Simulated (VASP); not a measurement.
A run of VASP 6.6.1:

File INCAR:

```
SYSTEM = HfSi
  PREC = Accurate
  ENCUT = 500
  EDIFF = 1E-6
  ISMEAR = -1
  SIGMA = 0.05
  LREAL = .FALSE.
  LASPH = .TRUE.
  NELM = 120
  ALGO = Normal
  ISIF = 2
  LWAVE = .FALSE.
  LCHARG = .FALSE.
  GGA = PE
  NBANDS = 14
  GGA_COMPAT = .FALSE.
```

Contents of KPOINTS:

```
regular mesh
0
G
  12 12 12
  0 0 0
```

POSCAR

```
HfSi
1.0
    0.0000000000      3.0085709137      3.0085709137
    3.0085709137      0.0000000000      3.0085709137
    3.0085709137      3.0085709137      0.0000000000
Hf Si
1 1
Direct
    0.0000000000      0.0000000000      0.0000000000
    0.2500000000      0.2500000000      0.2500000000
```

Potentials or basis: VASP PAW PBE potentials, release 64 (Hf_pv, Si).

Launch:

```bash
$ cat potpaw_PBE.64/Hf_pv/POTCAR potpaw_PBE.64/Si/POTCAR > POTCAR
$ mpirun -np 1 vasp_std > vasp.out
```

Hardware: 1 thread of Intel(R) Xeon(R) Processor (Emerald Rapids) (shared host).

Question: How long does it take, and how much memory?

Answer: Run time: 46 s on 1 thread of Intel(R) Xeon(R) Processor (Emerald Rapids), with other jobs on the host, peak memory 0.2 GiB. Counts: scf iterations 13, k points 72.
